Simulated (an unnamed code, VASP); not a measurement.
One calculation of CaS, two programs

Contents of INCAR:

```
SYSTEM = CaS
ALGO     = Normal         ! electronic algorithm
EDIFF    = 1E-6           ! SCF threshold, eV
ENCUT    = 500            ! plane-wave cutoff, eV
GGA      = PE             ! functional
GGA_COMPAT= .False.      
ISIF     = 2              ! what is computed and relaxed
ISMEAR   = -1             ! smearing method
LASPH    = .True.         ! aspherical terms in the spheres
LCHARG   = .False.        ! write CHGCAR
LREAL    = .False.        ! projectors in reciprocal space
LWAVE    = .False.        ! write WAVECAR
NBANDS   = 15             ! bands
NELM     = 120            ! most SCF steps
PREC     = Accurate       ! precision mode
SIGMA    = 0.05           ! smearing width, eV
```

The input KPOINTS:

```
k-points
0
Gamma
  8 8 8
  0 0 0
```

Contents of POSCAR:

```
CaS
1.0
    0.0000000000      2.8430000000      2.8430000000
    2.8430000000      0.0000000000      2.8430000000
    2.8430000000      2.8430000000      0.0000000000
Ca S
1 1
Direct
    0.0000000000      0.0000000000      0.0000000000
    0.5000000000      0.5000000000      0.5000000000
```

File input.yaml:

```yaml
crystal:
  lattice:
    - [0.0, 2.843, 2.843]
    - [2.843, 0.0, 2.843]
    - [2.843, 2.843, 0.0]
  atoms:
    - { symbol: Ca, position: [0.0, 0.0, 0.0] }
    - { symbol: S, position: [0.5, 0.5, 0.5] }
kpoints:
  mp_grid: { grid: [8, 8, 8] }
scf:
  occupations: { method: fermi_dirac, width: 0.05 }
hamiltonian:
  xc: pbe
  pseudopotentials: { kind: all_electron, lapw: { basis_error: 0.0005 } }
output:
  forces: true
  stress: true
  eigenvalues: true
```

Alike in both runs: task single point; functional PBE; k mesh 8 × 8 × 8; occupations fermi-dirac, width 0.05 eV; no spin polarisation.

|  | VASP | unnamed code |
| --- | --- | --- |
| version | VASP 6.6.1 | unnamed code |
| potentials or method | VASP PAW PBE potentials, release 64 (Ca_sv, S), cutoff 500 eV | all-electron LAPW, scalar-relativistic |

The unnamed code gave:

| Quantity | Value |
| --- | --- |
| gap on the k mesh at the Fermi level (eV) | 2.35 |
| least direct gap on the mesh (eV) | 3.16 |
| pressure (GPa) | 0.8 |

Q: Which values does VASP return?

A: gap on the k mesh at the Fermi level (eV): 2.35; least direct gap on the mesh (eV): 3.16; pressure (GPa): 1.0.

The unnamed code ran all-electron here, and VASP with PAW potentials.

Run times:

- unnamed code: 3.9 s of wall time on 1 thread of an Arm Neoverse V1, started by `dft run input.yaml --threads 1 --pin off --max-ram 3072MiB --backend cpu --events-out ev --progress --plain --runs-dir out`.

Each run was timed once on a shared host, so it is rough. A time includes anything else that the run computed. The unnamed code was a development build. These times show the scale of the cost.
